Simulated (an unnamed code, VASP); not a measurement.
## Two plane-wave programs on InGa3As4

File INCAR:

```
ALGO = Normal
EDIFF = 1E-6
EDIFFG = -0.01
ENCUT = 600
GGA = PE
IBRION = 2
ISIF = 3
ISMEAR = 0
LASPH = True
LCHARG = False
LREAL = False
LWAVE = False
NELM = 100
NSW = 100
PREC = Accurate
SIGMA = 0.1
```

Contents of KPOINTS:

```
k-points
0
Gamma
  6 6 6
```

Contents of POSCAR:

```
InGa3As4
1.0
    5.8704031329      0.0000000000      0.0000000000
    0.0000000000      5.8704031329      0.0000000000
    0.0000000000      0.0000000000      5.8704031329
In Ga As
1 3 4
Direct
    0.0000000000      0.0000000000      0.0000000000
    0.5000000000      0.0000000000      0.5000000000
    0.5000000000      0.5000000000      0.0000000000
    0.0000000000      0.5000000000      0.5000000000
    0.2595996751      0.7404003249      0.7404003249
    0.2595996751      0.2595996751      0.2595996751
    0.7404003249      0.7404003249      0.2595996751
    0.7404003249      0.2595996751      0.7404003249
```

Input for the unnamed code:

```yaml
crystal:
  lattice:
    - [5.8704031329, 0.0, 0.0]
    - [0.0, 5.8704031329, 0.0]
    - [0.0, 0.0, 5.8704031329]
  atoms:
    - { symbol: In, position: [0.0, 0.0, 0.0] }
    - { symbol: Ga, position: [0.5, 0.0, 0.5] }
    - { symbol: Ga, position: [0.5, 0.5, 0.0] }
    - { symbol: Ga, position: [0.0, 0.5, 0.5] }
    - { symbol: As, position: [0.2595996751, 0.7404003249, 0.7404003249] }
    - { symbol: As, position: [0.2595996751, 0.2595996751, 0.2595996751] }
    - { symbol: As, position: [0.7404003249, 0.7404003249, 0.2595996751] }
    - { symbol: As, position: [0.7404003249, 0.2595996751, 0.7404003249] }
basis:
  ecutwfc: 420
kpoints:
  mp_grid: { grid: [6, 6, 6] }
hamiltonian:
  xc: pbe
scf:
  occupations: { method: gaussian, width: 0.1 }
output:
  forces: true
  stress: true
  eigenvalues: true
relax:
  adjacent_minimum: "off"
  f_tol: 0.01
  max_steps: 80
  cell: { stress_tol: 0.05 }
```

Alike in both runs: task relaxation of cell and atoms; functional PBE; k mesh 6 × 6 × 6; occupations gaussian, width 0.1 eV; no spin polarisation.

```csv
,VASP,unnamed code
version,VASP 6.6.1,unnamed code
potentials or method,"VASP PAW PBE potentials, release 64 (In_d, Ga_d, As)","scalar-relativistic, plane waves, PAW"
plane-wave cutoff (eV),600,420
valence electrons in the cell,72,112
```

|  | VASP | unnamed code | unnamed code less VASP |
| --- | --- | --- | --- |
| gap on the k mesh at the Fermi level, each at its own relaxed structure (eV) | none | none | - |
| relaxed volume (Å³/atom) | 25.19 | 25.13 | -0.064 |
| relaxed length of the cell vector where the two differ most in proportion (Å) | 5.863 | 5.858 | -0.0050 |

A gap of «none» marks a metal or a gap that the smearing closes. VASP's potentials hold 72 valence electrons a cell and the unnamed code's 112, so a difference there can come from the potentials and not from the codes.

Time and hardware:

|  | unnamed code | VASP |
| --- | --- | --- |
| wall time | 93 s | not given |
| run on | 1 thread | 1 core |
| processor | Intel Xeon at 2.7 GHz | Intel Xeon 8259CL |
| launch command | `dft run input.yaml --threads 1 --pin off --max-ram 2560MiB --backend cpu --events-out ev --progress --plain --runs-dir out` | `mpirun -np 1 vasp_std > vasp.out` |

Each time is that of a single run on a host shared with other jobs, which can slow it. The unnamed code's time covers its whole relaxation, of 4 steps. The unnamed code was a development build.
